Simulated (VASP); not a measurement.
# SiS2 (I-42d) in VASP: notebook

SiS2 is run at these levels: PBE, r2SCAN; tasks: single point.

All numbers are computed with VASP 6.6.1; they aren't measurements. Logs are shortened: lines on timing, memory, paths and dates and some standing lists are left out, and cuts for length are marked.

## 1. The cell of the first run

Symmetry: I-42d, No. 122, tetragonal system. The conventional cell has a = 5.420 Å, b = 5.420 Å, c = 8.718 Å, α = 90.00°, β = 90.00°, γ = 90.00°. Si (site symmetry -4) has 4 S at 2.14 Å within 2.8 Å. S (site symmetry 2) has 2 Si at 2.14 Å within 2.8 Å.

## 2. Single point, PBE

INCAR reads:

```
PREC = Accurate
ENCUT = 500
EDIFF = 1E-6
ISMEAR = -1
SIGMA = 0.01
LREAL = F
LASPH = T
NELM = 120
ALGO = Normal
ISIF = 2
LWAVE = F
LCHARG = F
GGA = PE
NBANDS = 25
GGA_COMPAT = F
```

KPOINTS reads:

```
Automatic mesh
0
Gamma
  9 9 9
```

POSCAR reads:

```
SiS2
1.0
   -2.7100000000      2.7100000000      4.3590000000
    2.7100000000     -2.7100000000      4.3590000000
    2.7100000000      2.7100000000     -4.3590000000
Si S
2 4
Direct
    0.0000000000      0.0000000000      0.0000000000
    0.7500000000      0.2500000000      0.5000000000
    0.3750000000      0.3556976796      0.4806976796
    0.6443023204      0.1250000000      0.0193023204
    0.8750000000      0.8943023204      0.5193023204
    0.1056976796      0.6250000000      0.9806976796
```

Potentials or basis: VASP PAW PBE potentials, release 64 (Si, S).

Run with:

```console
$ cat potpaw_PBE.64/Si/POTCAR potpaw_PBE.64/S/POTCAR > POTCAR
$ mpirun -np 1 vasp_std > vasp.out
```

OUTCAR:

```text
PREC = Accurate
   ENCUT = 500
   EDIFF = 1E-6
   ISMEAR = -1
   LREAL = F
   LASPH = T
   NELM = 120
   ISIF = 2
   GGA = PE

 ion  position               nearest neighbor table
   1  0.000  0.000  0.000-   3 2.14   4 2.14   5 2.14   6 2.14
   2  0.750  0.250  0.500-   6 2.14   4 2.14   5 2.14   3 2.14
   3  0.375  0.356  0.481-   1 2.14   2 2.14
   4  0.644  0.125  0.019-   1 2.14   2 2.14
   5  0.875  0.894  0.519-   1 2.14   2 2.14
   6  0.106  0.625  0.981-   2 2.14   1 2.14

  LATTYP: Found a body centered tetragonal cell.
 ALAT       =     5.4200000000
 C/A-ratio  =     1.6084870849

  Lattice vectors:

 A1 = (  -2.7100000000,   2.7100000000,   4.3590000000)
 A2 = (   2.7100000000,  -2.7100000000,   4.3590000000)
 A3 = (   2.7100000000,   2.7100000000,  -4.3590000000)

Analysis of symmetry for initial positions (statically):
=====================================================================
 Subroutine PRICEL returns:
 Original cell was already a primitive cell.

 Routine SETGRP: Setting up the symmetry group for a
 body centered tetragonal supercell.

 Subroutine GETGRP returns: Found  8 space group operations
 (whereof  4 operations were pure point group operations)
 out of a pool of 16 trial point group operations.

The static configuration has the point symmetry S_4 .
 The point group associated with its full space group is D_2d.

Analysis of symmetry for dynamics (positions and initial velocities):
=====================================================================
 Subroutine PRICEL returns:
 Original cell was already a primitive cell.

 Routine SETGRP: Setting up the symmetry group for a
 body centered tetragonal supercell.

 Subroutine GETGRP returns: Found  8 space group operations
 (whereof  4 operations were pure point group operations)
 out of a pool of 16 trial point group operations.

The dynamic configuration has the point symmetry S_4 .
 The point group associated with its full space group is D_2d.

 Subroutine INISYM returns: Found  8 space group operations
 (whereof  4 operations are pure point group operations),
 and found     1 'primitive' translations

----------------------------------------------------------------------------------------

                                     Primitive cell

  volume of cell :     128.0517

  direct lattice vectors                    reciprocal lattice vectors
    -2.710000000  2.710000000  4.359000000     0.000000000  0.184501845  0.114705208
     2.710000000 -2.710000000  4.359000000     0.184501845  0.000000000  0.114705208
     2.710000000  2.710000000 -4.359000000     0.184501845  0.184501845  0.000000000

  length of vectors
     5.804229579  5.804229579  5.804229579     0.217251503  0.217251503  0.260925012

  position of ions in fractional coordinates (direct lattice)
     0.000000000  0.000000000  0.000000000
     0.750000000  0.250000000  0.500000000
     0.375000000  0.355697680  0.480697680
     0.644302320  0.125000000  0.019302320
     0.875000000  0.894302320  0.519302320
     0.105697680  0.625000000  0.980697680

  ion indices of the primitive-cell ions
   primitive index   ion index
                 1           1
                 2           2
                 3           3
                 4           4
                 5           5
                 6           6

----------------------------------------------------------------------------------------

 KPOINTS: Automatic mesh

Automatic generation of k-mesh.
 Grid dimensions read from file:
 generate k-points for:    9    9    9

 Generating k-lattice:

  Cartesian coordinates                     Fractional coordinates (reciprocal lattice)
     0.000000000  0.020500205  0.012745023     0.111111111  0.000000000 -0.000000000
     0.020500205  0.000000000  0.012745023     0.000000000  0.111111111 -0.000000000
     0.020500205  0.020500205  0.000000000     0.000000000  0.000000000  0.111111111

  Length of vectors
     0.024139056  0.024139056  0.028991668

  Shift w.r.t. Gamma in fractional coordinates (k-lattice)
     0.000000000  0.000000000  0.000000000

 Subroutine IBZKPT returns following result:
 ===========================================

 Found     75 irreducible k-points:

 Following reciprocal coordinates:
            Coordinates               Weight
  0.000000  0.000000  0.000000      1.000000
  0.111111  0.000000 -0.000000      8.000000
  0.222222  0.000000 -0.000000      8.000000
  0.333333 -0.000000  0.000000      8.000000
  0.444444  0.000000 -0.000000      8.000000
  0.111111  0.111111 -0.000000      8.000000
[... 16 lines left out ...]
 -0.333333  0.333333  0.000000      4.000000
  0.444444  0.444444 -0.000000      8.000000
 [... further k-points ...]
   k-points           NKPTS =     75   k-points in BZ     NKDIM =     75   number of bands    NBANDS=     25
   number of dos      NEDOS =    301   number of ions     NIONS =      6
   total plane-waves  NPLWV =  74088
   dimension x,y,z NGX =    42 NGY =   42 NGZ =   42
   dimension x,y,z NGXF=    84 NGYF=   84 NGZF=   84
   ions per type =               2   4
   NGX,Y,Z   is equivalent  to a cutoff of  12.03, 12.03, 12.03 a.u.
   NGXF,Y,Z  is equivalent  to a cutoff of  24.06, 24.06, 24.06 a.u.
 SYSTEM =  unknown system
   PREC   = accura    normal or accurate (medium, high low for compatibility)
   ISTART =      0    job   : 0-new  1-cont  2-samecut
   ICHARG =      2    charge: 1-file 2-atom 10-const
   ISPIN  =      1    spin polarized calculation?
   LNONCOLLINEAR =      F non collinear calculations
   LSORBIT =      F    spin-orbit coupling
   LASPH  =      T    aspherical Exc in radial PAW
   ENCUT  =  500.0 eV  36.75 Ry    6.06 a.u.  10.58 10.58 10.58*2*pi/ulx,y,z
   NELM   =    120;   NELMIN=  2; NELMDL= -5     # of ELM steps
   EDIFF  = 0.1E-05   stopping-criterion for ELM
   LREAL  =      F    real-space projection
   EDIFFG = 0.1E-04   stopping-criterion for IOM
   NSW    =      0    number of steps for IOM
   IBRION =     -1    ionic relax: 0-MD 1-quasi-New 2-CG
   NFREE  =      0    steps in history (QN), initial steepest desc. (CG)
   ISIF   =      2    stress and relaxation
   ISYM   =      2    0-nonsym 1-usesym 2-fastsym
   POTIM  = 0.5000    time-step for ionic-motion
   TEBEG  =    0.0;   TEEND  =   0.0 temperature during run
   PSTRESS=    0.0 pullay stress
   NELECT =      32.0000    total number of electrons
   NUPDOWN=      -1.0000    fix difference up-down
   EMIN   =  10.00;   EMAX   =-10.00  energy-range for DOS
   EFERMI =   0.00;   METHOD = LEGACY
   ISMEAR =    -1;   SIGMA  =   0.01  broadening in eV -4-tet -1-fermi 0-gaus
   EFERMI_NEDOS =   21; number of points for ismear=-14 and -15
   IALGO  =     38    algorithm
   IMIX   =      4    mixing-type and parameters
     AMIX     =   0.40;   BMIX     =  1.00
     AMIX_MAG =   1.60;   BMIX_MAG =  1.00
  volume/ion in A,a.u.               =      21.34       144.02
  Fermi-wavevector in a.u.,A,eV,Ry     =   1.031169  1.948626 14.467193  1.063309
  Thomas-Fermi vector in A             =   2.165303
   LORBIT       =      0    0 simple, 1 ext, 2 COOP (PROOUT), +10 PAW based schemes
   GGA     = PE    functional components
   LHFCALC =     F    Hartree Fock is set to
   AEXX    =    0.0000 exact exchange contribution
   IVDW    =     0    specifies the selected vdW correction
   LEPSILON=     F    determine dielectric tensor
   LRPA    =     F    only Hartree local field effects (RPA)
 non-spin polarized calculation
  energy-cutoff  :      500.00
  volume of cell :      128.05
 maximum number of plane-waves:      3279
   NGX = 21   NGY = 21   NGZ = 21

 number of electron      32.0000001 magnetization

 Free energy of the ion-electron system (eV)
  ---------------------------------------------------
  ext. energy  EPLUGINS =         0.00000000
  ---------------------------------------------------
  free energy    TOTEN  =       -31.06428180 eV

  energy without entropy =      -31.06428180  energy(sigma->0) =      -31.06428180

 E-fermi :   3.4441     XC(G=0):  -9.0557

 val. band max:        3.2206599832   @ k =  -0.3333   0.3333   0.3333
 cond. band min:       6.1472065639   @ k =   0.0000   0.0000   0.0000
 fundamental gap:      2.9265465806
 Fermi energy:         3.4440635051

 k-point     1 :       0.0000    0.0000    0.0000
  band No.  band energies     occupation
      1     -11.0887      2.00000
      2      -8.6668      2.00000
      3      -8.6668      2.00000
      4      -8.1652      2.00000
      5      -5.1024      2.00000
      6      -1.6457      2.00000
[... 17 lines left out ...]
     24      10.6204      0.00000
     25      11.4206      0.00000

 k-point     2 :       0.1111    0.0000   -0.0000
  band No.  band energies     occupation
      1     -11.0408      2.00000
      2      -8.7259      2.00000
      3      -8.6830      2.00000
      4      -8.2210      2.00000
      5      -5.0127      2.00000
      6      -1.8616      2.00000
[... 17 lines left out ...]
     24      10.6226      0.00000
     25      11.3342      0.00000

 k-point     3 :       0.2222    0.0000   -0.0000
  band No.  band energies     occupation
      1     -10.9034      2.00000
      2      -8.9210      2.00000
      3      -8.7147      2.00000
      4      -8.3315      2.00000
      5      -4.7896      2.00000
      6      -2.1454      2.00000
[... 552 lines left out ...]
 k-point    23 :      -0.3333    0.3333    0.0000
  band No.  band energies     occupation
      1     -10.5249      2.00000
      2      -9.3594      2.00000
      3      -8.7948      2.00000
      4      -8.5086      2.00000
      5      -4.3652      2.00000
      6      -3.0432      2.00000
[... 17 lines left out ...]
     24      10.8332      0.00000
     25      11.0543      0.00000

 k-point    24 :       0.4444    0.4444   -0.0000
  band No.  band energies     occupation
      1      -9.9771      2.00000
      2      -9.9142      2.00000
      3      -8.7619      2.00000
      4      -8.7299      2.00000
      5      -3.7474      2.00000
      6      -3.6305      2.00000
[... 17 lines left out ...]
     24      10.2132      0.00000
     25      11.5360      0.00000

 [... further k-points ...]

------------------------ aborting loop because EDIFF is reached ----------------------------------------

  FORCE on cell =-STRESS in cart. coord.  units (eV):
  Direction    XX          YY          ZZ          XY          YZ          ZX
  --------------------------------------------------------------------------------------
  -------------------------------------------------------------------------------------
  Total        1.6401809      1.6401809      1.7294660      0.0000000     -0.0000000      0.0000000
  in kB       20.5218685     20.5218685     21.6389990      0.0000000     -0.0000000      0.0000000
  external PRESSURE =      20.8942453 kB  Pullay stress =       0.0000000 kB

 VOLUME and BASIS-vectors are now :
 -----------------------------------------------------------------------------
  energy-cutoff  :      500.00
  volume of cell :      128.05
      direct lattice vectors                 reciprocal lattice vectors
    -2.710000000  2.710000000  4.359000000     0.000000000  0.184501845  0.114705208
     2.710000000 -2.710000000  4.359000000     0.184501845  0.000000000  0.114705208
     2.710000000  2.710000000 -4.359000000     0.184501845  0.184501845  0.000000000

 POSITION                                       TOTAL-FORCE (eV/Angst)
 -----------------------------------------------------------------------------------
      0.00000      0.00000      0.00000         0.000000     -0.000000     -0.000000
      0.00000      2.71000      2.17950         0.000000     -0.000000     -0.000000
      1.25038      1.35500      1.08975        -0.034381     -0.000000      0.000000
     -1.35500      1.45962      3.26925         0.000000      0.034381      0.000000
      1.45962      1.35500      5.44875         0.034381     -0.000000      0.000000
      4.06500      1.25038     -1.08975         0.000000     -0.034381      0.000000
 -----------------------------------------------------------------------------------
    total drift:                                0.000000      0.000000      0.000000

  FREE ENERGIE OF THE ION-ELECTRON SYSTEM (eV)
  ---------------------------------------------------
  free  energy   TOTEN  =       -31.0642818015 eV

  energy  without entropy=      -31.0642818015  energy(sigma->0) =      -31.06428180
```

It took 3.9 min on 1 thread of Oxide Virtual Turin-like, shared host; peak memory 0.32 GiB.

Results:

```
Free energy            : -31.0643 eV
Pressure               : 2.1 GPa
Largest force          : 0.034 eV/Å
Band gap on the k mesh : 2.93 eV (least direct gap 3.03 eV)
```

Forces in eV/Å, atoms in the order of the input:
```
Si   0.000  0.000  0.000
Si   0.000  0.000  0.000
S   -0.034  0.000  0.000
S    0.000  0.034  0.000
S    0.034  0.000  0.000
S    0.000 -0.034  0.000
```

A k mesh can miss the band edges.

## 3. Single point, r2SCAN

POSCAR reads:

```
SiS2
1.0
   -2.7100000000      2.7100000000      4.3590000000
    2.7100000000     -2.7100000000      4.3590000000
    2.7100000000      2.7100000000     -4.3590000000
Si S
2 4
Direct
    0.0000000000      0.0000000000      0.0000000000
    0.7500000000      0.2500000000      0.5000000000
    0.3750000000      0.3522000000      0.4772000000
    0.6478000000      0.1250000000      0.0228000000
    0.8750000000      0.8978000000      0.5228000000
    0.1022000000      0.6250000000      0.9772000000
```

INCAR.step1 reads:

```
PREC = Accurate
ENCUT = 550
ISMEAR = -1
SIGMA = 0.01
LREAL = False
LASPH = True
NELM = 120
NBANDS = 25
GGA = PE
ALGO = Normal
EDIFF = 1E-5
LWAVE = True
LCHARG = False
GGA_COMPAT = False
```

INCAR.step2 reads:

```
PREC = Accurate
ENCUT = 550
EDIFF = 1E-6
ISMEAR = -1
SIGMA = 0.01
LREAL = False
LASPH = True
NELM = 120
ALGO = Normal
ISIF = 2
LWAVE = False
LCHARG = False
METAGGA = R2SCAN
LMIXTAU = True
NBANDS = 25
ISTART = 1
GGA_COMPAT = False
```

KPOINTS reads:

```
regular mesh
0
Gamma
  9 9 9
```

Potentials or basis: VASP PAW PBE potentials, release 64 (Si, S).

Run with:

```console
$ cat potpaw_PBE.64/Si/POTCAR potpaw_PBE.64/S/POTCAR > POTCAR
$ cp INCAR.step1 INCAR
$ mpirun -np 1 vasp_std > vasp.out
$ cp INCAR.step2 INCAR
$ mpirun -np 1 vasp_std > vasp.out
```

OUTCAR:

```text
PREC = Accurate
   ENCUT = 550
   EDIFF = 1E-6
   ISMEAR = -1
   LREAL = False
   LASPH = True
   NELM = 120
   ISIF = 2
   METAGGA = R2SCAN
   ISTART = 1

 ion  position               nearest neighbor table
   1  0.000  0.000  0.000-   3 2.13   4 2.13   5 2.13   6 2.13
   2  0.750  0.250  0.500-   3 2.13   4 2.13   5 2.13   6 2.13
   3  0.375  0.352  0.477-   1 2.13   2 2.13
   4  0.648  0.125  0.023-   1 2.13   2 2.13
   5  0.875  0.898  0.523-   1 2.13   2 2.13
   6  0.102  0.625  0.977-   1 2.13   2 2.13

[... 880 lines left out ...]
  -------------------------------------------------------------------------------------
  Total        0.9415203      0.9415203      1.0237261      0.0000000      0.0000000      0.0000000
  in kB       11.7802585     11.7802585     12.8088137      0.0000000      0.0000000      0.0000000
  external PRESSURE =      12.1231103 kB  Pullay stress =       0.0000000 kB

 VOLUME and BASIS-vectors are now :
 -----------------------------------------------------------------------------
  energy-cutoff  :      550.00
  volume of cell :      128.05
      direct lattice vectors                 reciprocal lattice vectors
    -2.710000000  2.710000000  4.359000000     0.000000000  0.184501845  0.114705208
     2.710000000 -2.710000000  4.359000000     0.184501845  0.000000000  0.114705208
     2.710000000  2.710000000 -4.359000000     0.184501845  0.184501845  0.000000000

 POSITION                                       TOTAL-FORCE (eV/Angst)
 -----------------------------------------------------------------------------------
      0.00000      0.00000      0.00000        -0.000000      0.000000      0.000000
      0.00000      2.71000      2.17950        -0.000000      0.000000      0.000000
      1.23142      1.35500      1.08975        -0.034157      0.000000      0.000000
     -1.35500      1.47858      3.26925        -0.000000      0.034157      0.000000
      1.47858      1.35500      5.44875         0.034157     -0.000000      0.000000
      4.06500      1.23142     -1.08975         0.000000     -0.034157      0.000000
 -----------------------------------------------------------------------------------
    total drift:                                0.000000      0.000000      0.000000

  FREE ENERGIE OF THE ION-ELECTRON SYSTEM (eV)
  ---------------------------------------------------
  free  energy   TOTEN  =       -54.0358017096 eV

  energy  without entropy=      -54.0358017096  energy(sigma->0) =      -54.03580171
```

Wall time 29 min (1 thread of Oxide Virtual Turin-like, shared host); peak memory 0.45 GiB.

What came out:

| Quantity | Value |
| --- | --- |
| Free energy | -54.0358 eV |
| Pressure | 1.2 GPa |
| Largest force | 0.034 eV/Å |
| Band gap on the k mesh | 3.33 eV (least direct gap 3.46 eV) |

Forces in eV/Å, atoms in the order of the input:
```
Si   0.000  0.000  0.000
Si   0.000  0.000  0.000
S   -0.034  0.000  0.000
S    0.000  0.034  0.000
S    0.034  0.000  0.000
S    0.000 -0.034  0.000
```

Stress tensor (GPa, compression positive):
```
1.18 0.00 0.00
0.00 1.18 0.00
0.00 0.00 1.28
```

Caveat: the PAW data sets were made with another functional, which shifts forces and pressure a little.
